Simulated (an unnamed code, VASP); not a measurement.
# One calculation of PbS, two programs

```
Pb S
1.0
     0.00000    2.98539    2.98539
     2.98539    0.00000    2.98539
     2.98539    2.98539    0.00000
Pb S
1 1
Cartesian
  0.0000 0.0000 0.0000
  2.9854 2.9854 2.9854
```

Alike in both runs: task single point; functional PBE0; k mesh 4 × 4 × 4; occupations fermi-dirac, width 0.05 eV; no spin polarisation.

|  | VASP | unnamed code |
| --- | --- | --- |
| version | VASP 6.6.1 | unnamed code |
| potentials or method | VASP PAW PBE potentials, release 64 (Pb_d, S) | unnamed-code PAW |
| plane-wave cutoff (eV) | 520 | 420 |
| valence electrons in the cell | 20 | 20 |

The unnamed code gave:

| Quantity | Value |
| --- | --- |
| gap on the k mesh at the Fermi level (eV) | 1.49 |
| least direct gap on the mesh (eV) | 1.49 |
| pressure (GPa) | 0.1 |

What did VASP give for the same quantities?

gap on the k mesh at the Fermi level (eV): 1.56; least direct gap on the mesh (eV): 1.56; pressure (GPa): -0.2.

The functional is the same, so the differences come from potentials, cutoffs and numerics.

The k mesh is coarse, so the values compare programs but aren't converged. Spin-orbit coupling is off throughout.

Run times:

|  | VASP | unnamed code |
| --- | --- | --- |
| wall time | not given | 7.2 s |
| run on | 1 core | 2 threads |
| processor | Intel Xeon Platinum 8259CL (Skylake/Cascade Lake) | Arm Neoverse V2 |
| launch command | `mpirun -np 1 vasp_std > vasp.out` | `dft run input.yaml --threads 2 --pin off --max-ram 5632MiB --backend cpu --events-out ev --progress --plain --runs-dir out` |

Each run was timed once on a shared host, so it is rough. A time includes anything else that the run computed. The unnamed code was a development build. These times show the scale of the cost.
